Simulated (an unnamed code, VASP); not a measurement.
## One calculation of Cu, two programs

INCAR

```
SYSTEM = Cu
PREC = Accurate
ENCUT = 520
EDIFF = 1E-7
ISMEAR = 1
SIGMA = 0.6
LREAL = .FALSE.
LASPH = .TRUE.
NELM = 60
ALGO = Normal
ISIF = 2
LWAVE = .FALSE.
LCHARG = .TRUE.
LELF = .TRUE.
LVHAR = .TRUE.
NBANDS = 12
```

KPOINTS

```
regular mesh
0
G
  15 15 15
  0 0 0
```

Contents of POSCAR:

```
Cu
1.0
    0.0000000000      1.7588202533      1.7588202533
    1.7588202533      0.0000000000      1.7588202533
    1.7588202533      1.7588202533      0.0000000000
Cu
1
Direct
    0.0000000000      0.0000000000      0.0000000000
```

Input for the unnamed code:

```yaml
crystal:
  lattice:
    - [0.0, 1.7588202533, 1.7588202533]
    - [1.7588202533, 0.0, 1.7588202533]
    - [1.7588202533, 1.7588202533, 0.0]
  atoms:
    - { symbol: Cu, position: [0.0, 0.0, 0.0] }
hamiltonian:
  xc: lda
  pseudopotentials:
    kind: paw
    paw:
      Cu: "pseudopotentials/Cu.paw"
basis:
  ecutwfc: 420
  fft_grid_basis: typed
kpoints:
  mp_grid: { grid: [15, 15, 15], shift: [0, 0, 0] }
magnetization:
  spin_polarized: false
scf:
  occupations: { method: cold, width: 0.6 }
  lower_state_search: "off"
output:
  stress: true
```

Alike in both runs: task single point; functional LDA; k mesh 15 × 15 × 15; no spin polarisation.

|  | VASP | unnamed code |
| --- | --- | --- |
| version | VASP 6.6.1 | unnamed code |
| potentials or method | VASP PAW LDA potentials, release 64 (Cu), cutoff 520 eV | plane waves (420 eV) with PAW, scalar-relativistic |
| occupations | methfessel-paxton of order 1, width 0.6 eV | cold, width 0.6 eV |
| valence electrons in the cell | 11 | 19 |

```tsv
	VASP	unnamed code	unnamed code less VASP
pressure (GPa)	0.9	0.0	-0.91
```

LDA's correlation is that of Perdew and Zunger in VASP and of Perdew and Wang (1992) in the unnamed code. VASP's potentials hold 11 valence electrons a cell and the unnamed code's 19, so a difference there can come from the potentials and not from the codes.

Time and hardware:

|  | unnamed code | VASP |
| --- | --- | --- |
| wall time | 1.2 s | not given |
| run on | 2 threads | 1 core |
| processor | Arm Neoverse N1 | Intel Xeon 6975P-C |
| launch command | `dft run input.yaml --threads 2 --pin off --max-ram 5120MiB --backend cpu --events-out ev --progress --plain --runs-dir out` | `mpirun -np 1 vasp_std > vasp.out` |

Each run was timed once on a host shared with other jobs, which can slow it. A run may also have computed things that aren't shown. The unnamed code was a development build.
